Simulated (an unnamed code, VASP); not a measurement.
# One calculation of Ge, two programs

```
Ge
1.0
     3.93478    0.00000    0.00000
    -1.96739    3.40762    0.00000
     0.00000    0.00000    6.65848
Ge
4
Direct
  0.33333 0.66667 0.00141
  0.66667 0.33333 0.50141
  0.33333 0.66667 0.37259
  0.66667 0.33333 0.87259
```

Change from the starting cell: strained cell.

Alike in both runs: functional r2SCAN; k mesh 9 × 9 × 6; occupations gaussian, width 0.01 eV; no spin polarisation.

The unnamed code relaxed the structure, and its values are those at the end. VASP's run is a single point on that final structure, the one shown.

```csv
,VASP,unnamed code
version,VASP 6.6.1,unnamed code
potentials or method,"VASP PAW PBE potentials, release 64 (Ge_d)","scalar-relativistic, plane waves, PAW"
plane-wave cutoff (eV),550,500
valence electrons in the cell,56,56
```

The unnamed code gave:

| Quantity | Value |
| --- | --- |
| gap on the k mesh at the Fermi level (eV) | 0.30 |
| least direct gap on the mesh (eV) | 0.30 |
| pressure (GPa) | 1.6 |

**Question.** Which values does VASP return?

**Answer.** gap on the k mesh at the Fermi level (eV): 0.26; least direct gap on the mesh (eV): 0.26; pressure (GPa): 1.8.

VASP's potentials were made for PBE, not for r2SCAN. The unnamed code's warnings: stress scf threshold loose.

Run times:

- unnamed code: 19 s of wall time on 4 threads of an Arm Neoverse V2, started by `dft run input.yaml --threads 4 --pin off --max-ram 10240MiB --backend cpu --events-out ev --progress --plain --runs-dir out`.

Each run was timed once on a host shared with other jobs, which can slow it. The unnamed code's time covers its whole relaxation, of 4 steps. The unnamed code was a development build.
